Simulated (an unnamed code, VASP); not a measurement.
**One calculation of MgBe2Te3, two programs**

```
CELL_PARAMETERS angstrom
5.91086 0.00000 0.00000
-2.95543 5.11895 0.00000
0.00000 0.00000 4.15161
ATOMIC_POSITIONS crystal
Mg 0.00000 0.00000 0.88881
Be 0.66667 0.33333 0.96314
Be 0.33333 0.66667 0.96314
Te 0.50000 0.50000 0.45952
Te 0.50000 0.00000 0.45952
Te 0.00000 0.50000 0.45952
```

Change from the starting cell: species swapped into the ErCo3Ge2 type (P6mm, No. 183).

Alike in both runs: task relaxation of cell and atoms; functional PBE; k mesh 3 × 3 × 4; occupations gaussian, width 0.1 eV; no spin polarisation.

|  | VASP | unnamed code |
| --- | --- | --- |
| version | VASP 6.6.1 | unnamed code |
| potentials or method | VASP PAW PBE potentials, release 64 (Mg, Be, Te), cutoff 600 eV | scalar-relativistic, plane waves, PAW |
| valence electrons in the cell | 24 | 62 |

The unnamed code gave:

```
gap on the k mesh at the Fermi level, each at its own relaxed structure (eV) : none
relaxed volume (Å³/atom)                                                     : 27.66
relaxed cell length with the largest relative difference (Å)                 : 7.721
```

**Question.** Estimate VASP's values.

**Answer.** gap on the k mesh at the Fermi level, each at its own relaxed structure (eV): none; relaxed volume (Å³/atom): 27.52; relaxed cell length with the largest relative difference (Å): 7.708.

A gap of «none» marks a metal or a gap that the smearing closes. VASP's potentials hold 24 valence electrons a cell and the unnamed code's 62, so a difference there can come from the potentials and not from the codes.

The k mesh is coarse, so the values compare programs but aren't converged. Neither program's run includes spin-orbit coupling. Noted on VASP's run: the volume moved by over 15 %.

Run times:

- unnamed code: 123 s of wall time on 1 thread of an Intel Xeon at 2.7 GHz, started by `dft run input.yaml --threads 1 --pin off --max-ram 2560MiB --backend cpu --events-out ev --progress --plain --runs-dir out`.

Each run was timed once on a shared host, so it is rough. The unnamed code's time covers its whole relaxation, of 26 steps. The unnamed code was a development build. These times show the scale of the cost.
